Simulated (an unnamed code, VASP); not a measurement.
PbO2 in VASP and in the unnamed code

```xyz
6
Lattice="5.6042 0.0000 0.0000 0.0000 2.7528 3.5392 0.0000 -2.7528 3.5392" Properties=species:S:1:pos:R:3 pbc="T T T"
Pb    0.0000    0.0000   -0.0456
Pb    2.8021    0.0000    3.4936
O     5.0659    0.5146    2.4653
O     2.2638   -0.5146    6.0045
O     3.3404    0.5146    6.0045
O     0.5383   -0.5146    2.4653
```

Alike in both runs: functional PBE; k mesh 4 × 4 × 4; occupations gaussian, width 0.1 eV; no spin polarisation.

The unnamed code relaxed the structure, and its values are those at the end. VASP's run is a single point on that final structure, the one shown.

|  | VASP | unnamed code |
| --- | --- | --- |
| version | VASP 6.6.1 | unnamed code |
| potentials or method | VASP PAW PBE potentials, release 64 (Pb_d, O) | scalar-relativistic, plane waves, PAW |
| plane-wave cutoff (eV) | 520 | 420 |
| valence electrons in the cell | 52 | 52 |

|  | VASP | unnamed code | unnamed code less VASP |
| --- | --- | --- | --- |
| gap on the k mesh at the Fermi level (eV) | 1.71 | 1.72 | +0.008 |
| least direct gap on the mesh (eV) | 1.74 | 1.75 | +0.008 |
| pressure (GPa) | 0.0 | -0.1 | -0.12 |
| rms of the force components (eV/Å) | 0.079 | 0.005 | -0.0741 |

Spin-orbit coupling is off throughout.

How long it took:

|  | VASP | unnamed code |
| --- | --- | --- |
| wall time | not given | 103 s |
| run on | 1 core | 1 thread |
| processor | Intel Xeon 6975P-C (Granite Rapids) | Intel Xeon Platinum 8375C (Ice Lake) |
| launch command | `mpirun -np 1 vasp_std > vasp.out` | `dft run input.yaml --threads 1 --pin off --max-ram 2560MiB --backend cpu --events-out ev --progress --plain --runs-dir out` |

Each run was timed once on a host shared with other jobs, which can slow it. The unnamed code's time covers its whole relaxation, of 18 steps. The unnamed code was a development build.
